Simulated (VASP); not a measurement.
# PtSe2 (P-3m1) in VASP: single point with PBE

Aim: the single point of PtSe2 with PBE.

Program: VASP 6.6.1. These are calculated values, not measurements. Logs are shortened: lines on timing, memory, paths and dates and some standing lists are left out, and cuts for length are marked.

## 1. The cell of the first run

The structure is trigonal, space group P-3m1 (No. 164). The conventional cell has a = 3.724 Å, b = 3.724 Å, c = 5.062 Å, α = 90.00°, β = 90.00°, γ = 120.00°. Within 3.3 Å of Pt (site symmetry -3m) lie 6 Se at 2.49 Å. Within 3.4 Å of Se (site symmetry 3m) lie 3 Pt at 2.49 Å and 6 Se at 3.32 Å.

## 2. Single point, PBE

INCAR reads:

```
SYSTEM = PtSe2
PREC = Accurate
ENCUT = 500
EDIFF = 1E-6
ISMEAR = 1
SIGMA = 0.05
LREAL = .False.
LASPH = .True.
NELM = 120
ALGO = Normal
ISIF = 2
LWAVE = .False.
LCHARG = .False.
GGA = PE
NBANDS = 18
GGA_COMPAT = .False.
```

KPOINTS reads:

```
regular mesh
0
Gamma
  8 8 5
  0 0 0
```

POSCAR reads:

```
PtSe2
1.0
    3.7240000000      0.0000000000      0.0000000000
   -1.8620000000      3.2250786000      0.0000000000
    0.0000000000      0.0000000000      5.0620000000
Pt Se
1 2
Direct
    0.0000000000      0.0000000000      0.0000000000
    0.3333333300      0.6666666700      0.2500000000
    0.6666666700      0.3333333300      0.7500000000
```

Potentials or basis: VASP PAW PBE potentials, release 64 (Pt, Se).

Launch:

```sh
$ cat potpaw_PBE.64/Pt/POTCAR potpaw_PBE.64/Se/POTCAR > POTCAR
$ mpirun -np 1 vasp_std > vasp.out
```

OUTCAR:

```text
SYSTEM = PtSe2
   PREC = Accurate
   ENCUT = 500
   EDIFF = 1E-6
   ISMEAR = 1
   LREAL = .False.
   LASPH = .True.
   NELM = 120
   ISIF = 2
   GGA = PE

 ion  position               nearest neighbor table
   1  0.000  0.000  0.000-   2 2.49   3 2.49   2 2.49   3 2.49   3 2.49   2 2.49
   2  0.333  0.667  0.250-   1 2.49   1 2.49   1 2.49
   3  0.667  0.333  0.750-   1 2.49   1 2.49   1 2.49

  LATTYP: Found a hexagonal cell.
 ALAT       =     3.7240000000
 C/A-ratio  =     1.3592910849

  Lattice vectors:

 A1 = (   3.7240000000,   0.0000000000,   0.0000000000)
 A2 = (  -1.8620000000,   3.2250786000,   0.0000000000)
 A3 = (   0.0000000000,   0.0000000000,   5.0620000000)

Analysis of symmetry for initial positions (statically):
=====================================================================
 Subroutine PRICEL returns:
 Original cell was already a primitive cell.

 Routine SETGRP: Setting up the symmetry group for a
 hexagonal supercell.

 Subroutine GETGRP returns: Found 12 space group operations
 (whereof 12 operations were pure point group operations)
 out of a pool of 24 trial point group operations.

The static configuration has the point symmetry D_3d.

Analysis of symmetry for dynamics (positions and initial velocities):
=====================================================================
 Subroutine PRICEL returns:
 Original cell was already a primitive cell.

 Routine SETGRP: Setting up the symmetry group for a
 hexagonal supercell.

 Subroutine GETGRP returns: Found 12 space group operations
 (whereof 12 operations were pure point group operations)
 out of a pool of 24 trial point group operations.

The dynamic configuration has the point symmetry D_3d.

 Subroutine INISYM returns: Found 12 space group operations
 (whereof 12 operations are pure point group operations),
 and found     1 'primitive' translations

----------------------------------------------------------------------------------------

                                     Primitive cell

  volume of cell :      60.7956

  direct lattice vectors                    reciprocal lattice vectors
     3.724000000  0.000000000  0.000000000     0.268528464  0.155034981  0.000000000
    -1.862000000  3.225078600  0.000000000     0.000000000  0.310069962  0.000000000
     0.000000000  0.000000000  5.062000000     0.000000000  0.000000000  0.197550375

  length of vectors
     3.724000000  3.723999997  5.062000000     0.310069962  0.310069962  0.197550375

[... 82 lines left out ...]
   EDIFF  = 0.1E-05   stopping-criterion for ELM
   LREAL  =      F    real-space projection
   EDIFFG = 0.1E-04   stopping-criterion for IOM
   NSW    =      0    number of steps for IOM
   IBRION =     -1    ionic relax: 0-MD 1-quasi-New 2-CG
   NFREE  =      0    steps in history (QN), initial steepest desc. (CG)
   ISIF   =      2    stress and relaxation
   ISYM   =      2    0-nonsym 1-usesym 2-fastsym
   POTIM  = 0.5000    time-step for ionic-motion
   TEBEG  =    0.0;   TEEND  =   0.0 temperature during run
   PSTRESS=    0.0 pullay stress
   NELECT =      22.0000    total number of electrons
   NUPDOWN=      -1.0000    fix difference up-down
   EMIN   =  10.00;   EMAX   =-10.00  energy-range for DOS
   EFERMI =   0.00;   METHOD = LEGACY
   ISMEAR =     1;   SIGMA  =   0.05  broadening in eV -4-tet -1-fermi 0-gaus
   EFERMI_NEDOS =   21; number of points for ismear=-14 and -15
   IALGO  =     38    algorithm
   IMIX   =      4    mixing-type and parameters
     AMIX     =   0.40;   BMIX     =  1.00
     AMIX_MAG =   1.60;   BMIX_MAG =  1.00
  volume/ion in A,a.u.               =      20.27       136.76
  Fermi-wavevector in a.u.,A,eV,Ry     =   1.166608  2.204570 18.517184  1.360975
  Thomas-Fermi vector in A             =   2.303119
   LORBIT       =      0    0 simple, 1 ext, 2 COOP (PROOUT), +10 PAW based schemes
   GGA     = PE    functional components
   LHFCALC =     F    Hartree Fock is set to
   AEXX    =    0.0000 exact exchange contribution
   IVDW    =     0    specifies the selected vdW correction
   LEPSILON=     F    determine dielectric tensor
   LRPA    =     F    only Hartree local field effects (RPA)
 non-spin polarized calculation
 Methfessel and Paxton  Order N= 1 SIGMA  =   0.05
  energy-cutoff  :      500.00
  volume of cell :       60.80
 maximum number of plane-waves:      1556
 NGX is ok and might be reduce to    28

 number of electron      21.9999999 magnetization

 Free energy of the ion-electron system (eV)
  ---------------------------------------------------
  ext. energy  EPLUGINS =         0.00000000
  ---------------------------------------------------
  free energy    TOTEN  =       -14.18486934 eV

  energy without entropy =      -14.18481900  energy(sigma->0) =      -14.18485256

 E-fermi :   6.6230     XC(G=0): -10.6316

 val. band max:        6.5865117847   @ k =   0.0000   0.1250   0.2000
 cond. band min:       6.6518250726   @ k =   0.3750   0.2500   0.0000
 fundamental gap:      0.0653132879
 Fermi energy:         6.6230142312

 k-point     1 :       0.0000    0.0000    0.0000
  band No.  band energies     occupation
      1      -9.1764      2.00000
      2      -6.3509      2.00000
      3      -0.6625      2.00000
      4       0.0363      2.00000
      5       0.0363      2.00000
      6       2.4919      2.00000
[... 481 lines left out ...]
      5       0.7398      2.00000
      6       1.5330      2.00000
[... 10 lines left out ...]
     17      15.0009      0.00000
     18      15.5595      0.00000

 [... further k-points ...]

------------------------ aborting loop because EDIFF is reached ----------------------------------------

  FORCE on cell =-STRESS in cart. coord.  units (eV):
  Direction    XX          YY          ZZ          XY          YZ          ZX
  --------------------------------------------------------------------------------------
  -------------------------------------------------------------------------------------
  Total        2.9982537      2.9982537      2.3358224      0.0000000      0.0000000     -0.0000000
  in kB       79.0145077     79.0145075     61.5571199      0.0000000      0.0000000     -0.0000000
  external PRESSURE =      73.1953784 kB  Pullay stress =       0.0000000 kB

 VOLUME and BASIS-vectors are now :
 -----------------------------------------------------------------------------
  energy-cutoff  :      500.00
  volume of cell :       60.80
      direct lattice vectors                 reciprocal lattice vectors
     3.724000000  0.000000000  0.000000000     0.268528464  0.155034981  0.000000000
    -1.862000000  3.225078600  0.000000000     0.000000000  0.310069962  0.000000000
     0.000000000  0.000000000  5.062000000     0.000000000  0.000000000  0.197550375

 POSITION                                       TOTAL-FORCE (eV/Angst)
 -----------------------------------------------------------------------------------
      0.00000      0.00000      0.00000         0.000000      0.000000      0.000000
     -0.00000      2.15005      1.26550        -0.000000      0.000000      0.576571
      1.86200      1.07503      3.79650        -0.000000     -0.000000     -0.576571
 -----------------------------------------------------------------------------------
    total drift:                                0.000000      0.000000      0.000000

  FREE ENERGIE OF THE ION-ELECTRON SYSTEM (eV)
  ---------------------------------------------------
  free  energy   TOTEN  =       -14.1848693392 eV

  energy  without entropy=      -14.1848189983  energy(sigma->0) =      -14.18485256
```

OSZICAR:

```text
N       E                     dE             d eps       ncg     rms          rms(c)
DAV:   1     0.109354108185E+03    0.10935E+03   -0.98331E+03  1448   0.104E+03
DAV:   2    -0.984441181962E+01   -0.11920E+03   -0.11526E+03  1782   0.209E+02
DAV:   3    -0.149409150767E+02   -0.50965E+01   -0.50617E+01  1724   0.429E+01
DAV:   4    -0.149803879325E+02   -0.39473E-01   -0.39458E-01  1808   0.413E+00
DAV:   5    -0.149807964702E+02   -0.40854E-03   -0.40853E-03  1750   0.407E-01    0.131E+01
DAV:   6    -0.143957920695E+02    0.58500E+00   -0.41134E+00  1506   0.186E+01    0.803E+00
DAV:   7    -0.142067628670E+02    0.18903E+00   -0.81817E-01  1476   0.876E+00    0.394E+00
DAV:   8    -0.141863198669E+02    0.20443E-01   -0.45254E-02  1596   0.169E+00    0.818E-01
DAV:   9    -0.141846708116E+02    0.16491E-02   -0.67512E-03  1670   0.752E-01    0.158E-01
DAV:  10    -0.141848575989E+02   -0.18679E-03   -0.94690E-04  1704   0.213E-01    0.463E-02
DAV:  11    -0.141848657685E+02   -0.81695E-05   -0.46148E-05  1784   0.648E-02    0.247E-02
DAV:  12    -0.141848687307E+02   -0.29623E-05   -0.11609E-05  1564   0.234E-02    0.290E-03
DAV:  13    -0.141848693392E+02   -0.60849E-06   -0.56489E-07  1276   0.518E-03
   1 F= -.14184869E+02 E0= -.14184853E+02  d E =-.503409E-04
```

It took 40 s on 1 thread of Intel Xeon 8481C, shared host; peak memory 0.2 GiB.

What came out:

- Free energy: -14.1849 eV
- Pressure: 7.3 GPa
- Largest force: 0.577 eV/Å
- Band gap on the k mesh: zero (bands 11 and 12 overlap by 0.30 eV)

Forces in eV/Å, atoms in the order of the input:
```
Pt   0.000  0.000  0.000
Se   0.000  0.000  0.577
Se   0.000  0.000 -0.577
```

Levels at points of the mesh, in eV from the Fermi level:
| k point | band 9 | band 10 | band 11 | band 12 | band 13 | band 14 |
| --- | --- | --- | --- | --- | --- | --- |
| (0.00, 0.00, 0.00) | -1.16 | -1.16 | 0.32 | 1.38 | 1.38 | 3.53 |
| (0.50, 0.00, 0.00) | -3.62 | -3.53 | -3.07 | 0.58 | 2.27 | 4.69 |

Caveat: the cell stands under pressure; spin-orbit coupling is left out, which moves the levels of the heavy elements.

The gap in the log of VASP goes by the Fermi energy; the results here count the filled bands.